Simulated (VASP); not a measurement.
CO2: single point with PBE

The system is CO2.

```
CELL_PARAMETERS angstrom
6.31407 0.00000 0.00000
0.00000 6.31407 0.00000
0.00000 0.00000 6.46813
ATOMIC_POSITIONS crystal
C 0.00000 0.00000 0.00000
C 0.50000 0.00000 0.50000
C 0.50000 0.50000 0.00000
C 0.00000 0.50000 0.50000
O 0.11148 0.11148 0.11148
O 0.38852 0.88852 0.61148
O 0.61148 0.38852 0.88852
O 0.88852 0.61148 0.38852
O 0.88852 0.88852 0.88852
O 0.61148 0.11148 0.38852
O 0.38852 0.61148 0.11148
O 0.11148 0.38852 0.61148
```

* Program: VASP 6.6.1
* Task: single point
* Functional: PBE
* Potentials or basis: VASP PAW PBE potentials, release 64 (C, O)
* Cutoff: 520 eV
* k mesh: 4 × 4 × 4
* Occupations: gaussian, width 0.05 eV
* Spin: no spin polarisation
* Dipole correction: no
* Further INCAR settings: ALGO = Normal; EDIFF = 1e-06; NBANDS = 44

| Item | Value |
| --- | --- |
| Pressure | -9.5 GPa |
| Largest force | 4.504 eV/Å |
| Band gap on the k mesh | 6.14 eV |

Forces on the atoms (eV/Å):
```
C    0.000  0.000  0.000
C    0.000  0.000  0.000
C    0.000  0.000  0.000
C    0.000  0.000  0.000
O   -2.579 -2.577 -2.645
O    2.579  2.577 -2.645
O   -2.579  2.577  2.645
O    2.579 -2.577  2.645
O    2.579  2.577  2.645
O   -2.579 -2.577  2.645
O    2.579 -2.577 -2.645
O   -2.579  2.577 -2.645
```

Stress tensor (GPa, compression positive):
```
-9.33  0.00  0.00
 0.00 -9.33  0.00
 0.00  0.00 -9.82
```

Levels at points of the mesh, in eV from the valence-band top:
| k point | band 30 | band 31 | band 32 | band 33 | band 34 | band 35 |
| --- | --- | --- | --- | --- | --- | --- |
| (0.00, 0.00, 0.00) | -0.09 | -0.02 | 0.00 | 6.14 | 7.27 | 7.29 |
| (0.50, 0.00, 0.00) | -0.14 | -0.05 | -0.05 | 7.27 | 7.27 | 7.29 |
| (0.00, 0.50, 0.00) | -0.14 | -0.05 | -0.05 | 7.25 | 7.25 | 7.30 |
| (0.50, 0.50, 0.00) | -0.13 | -0.13 | -0.13 | 7.25 | 7.25 | 7.25 |
| (0.00, 0.00, 0.50) | -0.14 | -0.04 | -0.04 | 7.25 | 7.25 | 7.26 |
| (0.50, 0.00, 0.50) | -0.13 | -0.13 | -0.13 | 7.26 | 7.26 | 7.26 |
| (0.00, 0.50, 0.50) | -0.13 | -0.13 | -0.13 | 7.26 | 7.26 | 7.26 |
| (0.50, 0.50, 0.50) | -0.14 | -0.14 | -0.14 | 7.26 | 7.26 | 7.26 |

Wall time 5.7 min on 1 thread of Intel(R) Xeon(R) 6975P-C (Granite Rapids), on a shared host, peak memory 0.43 GiB.

Caveat: the cell stands under tension; this functional lacks dispersion, which holds the molecules together, so the pressure and a relaxed volume are unreliable; forces of over 1 eV/Å act on the atoms, so gaps and moduli don't describe the material at rest. A hybrid or GW would open this gap; PBE tends to underestimate it.
